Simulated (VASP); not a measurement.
# SiO2 (P4_2/mnm) in VASP: single point with HSE06

Aim: the single point of SiO2 with HSE06.

Everything below comes from runs of VASP 6.6.1. Logs are shortened: lines on timing, memory, paths and dates and some standing lists are left out, and cuts for length are marked.

**1. The cell of the first run**

It takes space group P4_2/mnm (No. 136, tetragonal). Conventional cell: a = 4.060 Å, b = 4.060 Å, c = 2.589 Å, α = 90.00°, β = 90.00°, γ = 90.00°. Within 2.3 Å of Si (site symmetry mmm) lie 6 O at 1.72 to 1.74 Å. Within 2.3 Å of O (site symmetry m2m) lie 3 Si at 1.72 to 1.74 Å and 1 O at 2.26 Å.

**2. Single point, HSE06 (strain -3.0%)**

Input file POSCAR:

```
SiO2
1.0
    4.0596331347      0.0000000000      0.0000000000
    0.0000000000      4.0596331347      0.0000000000
    0.0000000000      0.0000000000      2.5887746942
Si O
2 4
Direct
    0.0000000000      0.0000000000      0.0000000000
    0.5000000000      0.5000000000      0.5000000000
    0.3032819262      0.3032819262      0.0000000000
    0.1967180738      0.8032819262      0.5000000000
    0.8032819262      0.1967180738      0.5000000000
    0.6967180738      0.6967180738      0.0000000000
```

Input file INCAR.step1:

```
PREC     = Accurate       # precision mode
ENCUT    = 520            # plane-wave cutoff, eV
EDIFF    = 1E-5           # SCF threshold, eV
ISMEAR   = 0              # smearing method
SIGMA    = 0.01           # smearing width, eV
LREAL    = False          # projectors in reciprocal space
LASPH    = True           # aspherical terms in the spheres
NELM     = 100            # most SCF steps
ALGO     = Normal         # electronic algorithm
ISIF     = 2              # what is computed and relaxed
LWAVE    = True           # write WAVECAR
GGA      = PE             # functional
NBANDS   = 25             # bands
KPAR     = 4
```

Input file INCAR.step2:

```
PREC     = Accurate       # precision mode
ENCUT    = 520            # plane-wave cutoff, eV
EDIFF    = 1E-6           # SCF threshold, eV
ISMEAR   = 0              # smearing method
SIGMA    = 0.01           # smearing width, eV
LREAL    = False          # projectors in reciprocal space
LASPH    = True           # aspherical terms in the spheres
NELM     = 100            # most SCF steps
ALGO     = Normal         # electronic algorithm
ISIF     = 2              # what is computed and relaxed
LWAVE    = False          # write WAVECAR
LCHARG   = True           # write CHGCAR
GGA      = PE             # functional
LHFCALC  = True           # exact exchange
HFSCREEN = 0.2079         # screening, 1/A
PRECFOCK = Fast         
LVHAR    = True         
ISTART   = 1            
NBANDS   = 25             # bands
KPAR     = 4
```

Input file KPOINTS:

```
Automatic mesh
0
Gamma
  4 4 6
```

Potentials or basis: VASP PAW PBE potentials, release 64 (Si, O).

Started as:

```bash
$ cat potpaw_PBE.64/Si/POTCAR potpaw_PBE.64/O/POTCAR > POTCAR
$ cp INCAR.step1 INCAR
$ mpirun -np 4 vasp_std > vasp.out
$ cp INCAR.step2 INCAR
$ mpirun -np 4 vasp_std > vasp.out
```

OUTCAR:

```text
PREC = Accurate
   ENCUT = 520
   EDIFF = 1E-6
   ISMEAR = 0
   LREAL = False
   LASPH = True
   NELM = 100
   ISIF = 2
   GGA = PE
   LHFCALC = True
   HFSCREEN = 0.2079
   PRECFOCK = Fast
   ISTART = 1

 ion  position               nearest neighbor table
   1  0.000  0.000  0.000-   4 1.72   5 1.72   4 1.72   5 1.72   3 1.74   6 1.74
   2  0.500  0.500  0.500-   3 1.72   6 1.72   3 1.72   6 1.72   5 1.74   4 1.74
   3  0.303  0.303  0.000-   2 1.72   2 1.72   1 1.74
   4  0.197  0.803  0.500-   1 1.72   1 1.72   2 1.74
   5  0.803  0.197  0.500-   1 1.72   1 1.72   2 1.74
   6  0.697  0.697  0.000-   2 1.72   2 1.72   1 1.74

  LATTYP: Found a simple tetragonal cell.
 ALAT       =     4.0596331347
 C/A-ratio  =     0.6376868570

  Lattice vectors:

 A1 = (   4.0596331347,   0.0000000000,   0.0000000000)
 A2 = (   0.0000000000,   4.0596331347,   0.0000000000)
 A3 = (   0.0000000000,   0.0000000000,   2.5887746942)

Analysis of symmetry for initial positions (statically):
=====================================================================
 Subroutine PRICEL returns:
 Original cell was already a primitive cell.

 Routine SETGRP: Setting up the symmetry group for a
 simple tetragonal supercell.

 Subroutine GETGRP returns: Found 16 space group operations
 (whereof  8 operations were pure point group operations)
 out of a pool of 16 trial point group operations.

The static configuration has the point symmetry D_2h.
 The point group associated with its full space group is D_4h.

Analysis of symmetry for dynamics (positions and initial velocities):
=====================================================================
 Subroutine PRICEL returns:
 Original cell was already a primitive cell.

 Routine SETGRP: Setting up the symmetry group for a
 simple tetragonal supercell.

 Subroutine GETGRP returns: Found 16 space group operations
 (whereof  8 operations were pure point group operations)
 out of a pool of 16 trial point group operations.

The dynamic configuration has the point symmetry D_2h.
 The point group associated with its full space group is D_4h.

 Subroutine INISYM returns: Found 16 space group operations
 (whereof  8 operations are pure point group operations),
 and found     1 'primitive' translations

----------------------------------------------------------------------------------------

                                     Primitive cell

  volume of cell :      42.6646

  direct lattice vectors                    reciprocal lattice vectors
     4.059633135  0.000000000  0.000000000     0.246327677  0.000000000  0.000000000
     0.000000000  4.059633135  0.000000000     0.000000000  0.246327677  0.000000000
     0.000000000  0.000000000  2.588774694     0.000000000  0.000000000  0.386283133

  length of vectors
     4.059633135  4.059633135  2.588774694     0.246327677  0.246327677  0.386283133

  position of ions in fractional coordinates (direct lattice)
     0.000000000  0.000000000  0.000000000
     0.500000000  0.500000000  0.500000000
     0.303281926  0.303281926  0.000000000
     0.196718074  0.803281926  0.500000000
     0.803281926  0.196718074  0.500000000
     0.696718074  0.696718074  0.000000000

  ion indices of the primitive-cell ions
   primitive index   ion index
                 1           1
                 2           2
                 3           3
                 4           4
                 5           5
                 6           6

----------------------------------------------------------------------------------------

 KPOINTS: Automatic mesh

Automatic generation of k-mesh.
 Grid dimensions read from file:
 generate k-points for:    4    4    6

 Generating k-lattice:

  Cartesian coordinates                     Fractional coordinates (reciprocal lattice)
     0.061581919  0.000000000  0.000000000     0.250000000  0.000000000  0.000000000
     0.000000000  0.061581919  0.000000000     0.000000000  0.250000000  0.000000000
     0.000000000  0.000000000  0.064380522     0.000000000  0.000000000  0.166666667

  Length of vectors
     0.061581919  0.061581919  0.064380522

  Shift w.r.t. Gamma in fractional coordinates (k-lattice)
     0.000000000  0.000000000  0.000000000

 Subroutine IBZKPT returns following result:
 ===========================================

 Found     24 irreducible k-points:

 Following reciprocal coordinates:
            Coordinates               Weight
  0.000000  0.000000  0.000000      1.000000
  0.250000  0.000000  0.000000      4.000000
  0.500000  0.000000  0.000000      2.000000
  0.250000  0.250000  0.000000      4.000000
  0.500000  0.250000  0.000000      4.000000
  0.500000  0.500000  0.000000      1.000000
[... 16 lines left out ...]
  0.500000  0.250000  0.500000      4.000000
  0.500000  0.500000  0.500000      1.000000
   k-points           NKPTS =     24   k-points in BZ     NKDIM =     96   number of bands    NBANDS=     25
   number of dos      NEDOS =    301   number of ions     NIONS =      6
   total plane-waves  NPLWV =  18000
   dimension x,y,z NGX =    30 NGY =   30 NGZ =   20
   dimension x,y,z NGXF=    60 NGYF=   60 NGZF=   40
   ions per type =               2   4
   NGX,Y,Z   is equivalent  to a cutoff of  12.29, 12.29, 12.84 a.u.
   NGXF,Y,Z  is equivalent  to a cutoff of  24.57, 24.57, 25.69 a.u.
 SYSTEM =  unknown system
   PREC   = accura    normal or accurate (medium, high low for compatibility)
   ISTART =      1    job   : 0-new  1-cont  2-samecut
   ICHARG =      0    charge: 1-file 2-atom 10-const
   ISPIN  =      1    spin polarized calculation?
   LNONCOLLINEAR =      F non collinear calculations
   LSORBIT =      F    spin-orbit coupling
   LASPH  =      T    aspherical Exc in radial PAW
   ENCUT  =  520.0 eV  38.22 Ry    6.18 a.u.   7.55  7.55  4.81*2*pi/ulx,y,z
   NELM   =    100;   NELMIN=  2; NELMDL=  0     # of ELM steps
   EDIFF  = 0.1E-05   stopping-criterion for ELM
   LREAL  =      F    real-space projection
   EDIFFG = 0.1E-04   stopping-criterion for IOM
   NSW    =      0    number of steps for IOM
   IBRION =     -1    ionic relax: 0-MD 1-quasi-New 2-CG
   NFREE  =      0    steps in history (QN), initial steepest desc. (CG)
   ISIF   =      2    stress and relaxation
   ISYM   =      3    0-nonsym 1-usesym 2-fastsym
   POTIM  = 0.5000    time-step for ionic-motion
   TEBEG  =    0.0;   TEEND  =   0.0 temperature during run
   PSTRESS=    0.0 pullay stress
   NELECT =      32.0000    total number of electrons
   NUPDOWN=      -1.0000    fix difference up-down
   EMIN   =  10.00;   EMAX   =-10.00  energy-range for DOS
   EFERMI =   0.00;   METHOD = LEGACY
   ISMEAR =     0;   SIGMA  =   0.01  broadening in eV -4-tet -1-fermi 0-gaus
   EFERMI_NEDOS =   21; number of points for ismear=-14 and -15
   IALGO  =     38    algorithm
   IMIX   =      1    mixing-type and parameters
     AMIX     =   0.40;   BMIX     =  1.00
     AMIX_MAG =   1.60;   BMIX_MAG =  1.00
  volume/ion in A,a.u.               =       7.11        47.99
  Fermi-wavevector in a.u.,A,eV,Ry     =   1.487427  2.810829 30.102045  2.212438
  Thomas-Fermi vector in A             =   2.600589
   LORBIT       =      0    0 simple, 1 ext, 2 COOP (PROOUT), +10 PAW based schemes
   GGA     = PE    functional components
   LHFCALC =     T    Hartree Fock is set to
   PRECFOCK=fast      Normal, Fast or Accurate (Low or Medium for compatibility)
   ENCUT4O =  -1.0   cutoff for four orbital integrals eV
   NKREDX  =     1    reduce k-point grid by
   NKREDY  =     1    reduce k-point grid by
   NKREDZ  =     1    reduce k-point grid by
   AEXX    =    0.2500 exact exchange contribution
   HFSCREEN=    0.2079 screening length (either q_TF or 0.3 A-1)
   HFSCREENC=   0.2079 screening length for correlation (either q_TF or 0.3 A-1)
   ENCUTFOCK=  -1.0 apply spherical cutoff to Coloumb kernel
   IVDW    =     0    specifies the selected vdW correction
   LEPSILON=     F    determine dielectric tensor
   LRPA    =     F    only Hartree local field effects (RPA)
 non-spin polarized calculation
 Gauss-broadening in eV      SIGMA  =   0.01
  energy-cutoff  :      520.00
  volume of cell :       42.66
 maximum number of plane-waves:      1170
  NGX = 18; NGY = 18; NGZ = 12

 number of electron      32.0000002 magnetization

 Free energy of the ion-electron system (eV)
  ---------------------------------------------------
  ext. energy  EPLUGINS =         0.00000000
  ---------------------------------------------------
  free energy    TOTEN  =       -56.91885942 eV

  energy without entropy =      -56.91885942  energy(sigma->0) =      -56.91885942

 E-fermi :   8.2764     XC(G=0): -10.3986

 val. band max:        8.1383521349   @ k =   0.0000   0.0000   0.0000
 cond. band min:      17.2491827628   @ k =   0.0000   0.0000   0.0000
 fundamental gap:      9.1108306279
 Fermi energy:         8.2764186143

 k-point     1 :       0.0000    0.0000    0.0000
  band No.  band energies     occupation
      1     -17.1074      2.00000
      2     -12.8686      2.00000
      3     -12.8686      2.00000
      4     -12.3642      2.00000
      5      -4.0834      2.00000
      6       0.5983      2.00000
[... 17 lines left out ...]
     24      26.5197      0.00000
     25      27.4900      0.00000

 k-point     2 :       0.2500    0.0000    0.0000
  band No.  band energies     occupation
      1     -16.7254      2.00000
      2     -14.1100      2.00000
      3     -12.6661      2.00000
      4     -11.9486      2.00000
      5      -3.6109      2.00000
      6      -0.6064      2.00000
[... 17 lines left out ...]
     24      25.2637      0.00000
     25      26.9992      0.00000

 k-point     3 :       0.5000    0.0000    0.0000
  band No.  band energies     occupation
      1     -15.6448      2.00000
      2     -15.6448      2.00000
      3     -12.2006      2.00000
      4     -12.2006      2.00000
      5      -2.3721      2.00000
      6      -2.3721      2.00000
[... 552 lines left out ...]
 k-point    23 :       0.5000    0.2500    0.5000
  band No.  band energies     occupation
      1     -13.5031      2.00000
      2     -13.5031      2.00000
      3     -12.2097      2.00000
      4     -12.2097      2.00000
      5      -3.2989      2.00000
      6      -3.2989      2.00000
[... 17 lines left out ...]
     24      24.5575      0.00000
     25      27.3660      0.00000

 k-point    24 :       0.5000    0.5000    0.5000
  band No.  band energies     occupation
      1     -13.4500      2.00000
      2     -13.4500      2.00000
      3     -12.1714      2.00000
      4     -12.1714      2.00000
      5      -3.9009      2.00000
      6      -3.9009      2.00000
[... 17 lines left out ...]
     24      24.5909      0.00000
     25      27.9593      0.00000

------------------------ aborting loop because EDIFF is reached ----------------------------------------

  FORCE on cell =-STRESS in cart. coord.  units (eV):
  Direction    XX          YY          ZZ          XY          YZ          ZX
  --------------------------------------------------------------------------------------
  -------------------------------------------------------------------------------------
  Total        8.0815311      8.0815311     10.3335665      0.0000000      0.0000000      0.0000000
  in kB      303.4844175    303.4844175    388.0547353      0.0000000      0.0000000      0.0000000
  external PRESSURE =     331.6745234 kB  Pullay stress =       0.0000000 kB

 VOLUME and BASIS-vectors are now :
 -----------------------------------------------------------------------------
  energy-cutoff  :      520.00
  volume of cell :       42.66
      direct lattice vectors                 reciprocal lattice vectors
     4.059633135  0.000000000  0.000000000     0.246327677  0.000000000  0.000000000
     0.000000000  4.059633135  0.000000000     0.000000000  0.246327677  0.000000000
     0.000000000  0.000000000  2.588774694     0.000000000  0.000000000  0.386283133

 POSITION                                       TOTAL-FORCE (eV/Angst)
 -----------------------------------------------------------------------------------
      0.00000      0.00000      0.00000         0.000000      0.000000      0.000000
      2.02982      2.02982      1.29439         0.000000      0.000000      0.000000
      1.23121      1.23121      0.00000         0.018906      0.018906     -0.000000
      0.79860      3.26103      1.29439        -0.018906      0.018906      0.000000
      3.26103      0.79860      1.29439         0.018906     -0.018906      0.000000
      2.82842      2.82842      0.00000        -0.018906     -0.018906      0.000000
 -----------------------------------------------------------------------------------
    total drift:                                0.000019      0.000017      0.000010

  FREE ENERGIE OF THE ION-ELECTRON SYSTEM (eV)
  ---------------------------------------------------
  free  energy   TOTEN  =       -56.9188594206 eV

  energy  without entropy=      -56.9188594206  energy(sigma->0) =      -56.91885942
```

Wall time 16 min (4 MPI ranks of Oxide Virtual Turin-like, shared host); peak memory 0.24 GiB.

Results:

- Free energy: -56.9189 eV
- Pressure: 33.2 GPa
- Largest force: 0.027 eV/Å
- Band gap on the k mesh: 9.11 eV

Forces in eV/Å, atoms in the order of the input:
```
Si   0.000  0.000  0.000
Si   0.000  0.000  0.000
O    0.019  0.019  0.000
O   -0.019  0.019  0.000
O    0.019 -0.019  0.000
O   -0.019 -0.019  0.000
```

Stress tensor (GPa, compression positive):
```
30.35  0.00  0.00
 0.00 30.35  0.00
 0.00  0.00 38.81
```

Levels at points of the mesh, in eV from the valence-band top:
| k point | band 13 | band 14 | band 15 | band 16 | band 17 | band 18 | band 19 | band 20 |
| --- | --- | --- | --- | --- | --- | --- | --- | --- |
| (0.00, 0.00, 0.00) | -2.41 | -0.94 | -0.94 | 0.00 | 9.11 | 9.35 | 11.33 | 11.33 |
| (0.50, 0.00, 0.00) | -2.78 | -2.78 | -1.17 | -1.17 | 11.09 | 11.09 | 11.99 | 11.99 |
| (0.50, 0.50, 0.00) | -3.09 | -3.09 | -2.79 | -2.79 | 10.77 | 10.77 | 13.20 | 13.20 |
| (0.00, 0.00, 0.50) | -3.78 | -3.78 | -3.17 | -3.17 | 12.58 | 12.58 | 15.89 | 15.89 |
| (0.50, 0.00, 0.50) | -2.54 | -2.54 | -2.12 | -2.12 | 11.76 | 11.76 | 13.07 | 13.07 |
| (0.50, 0.50, 0.50) | -1.92 | -1.92 | -1.92 | -1.92 | 10.26 | 10.26 | 13.94 | 13.94 |

Caveat: the cell differs from its parent crystal (strain -3.0%); the stress differs along the axes, from 30 to 39 GPa; the structure was generated, so it needn't be the stable form of SiO2; the PAW data sets were made with another functional, which shifts forces and pressure a little.
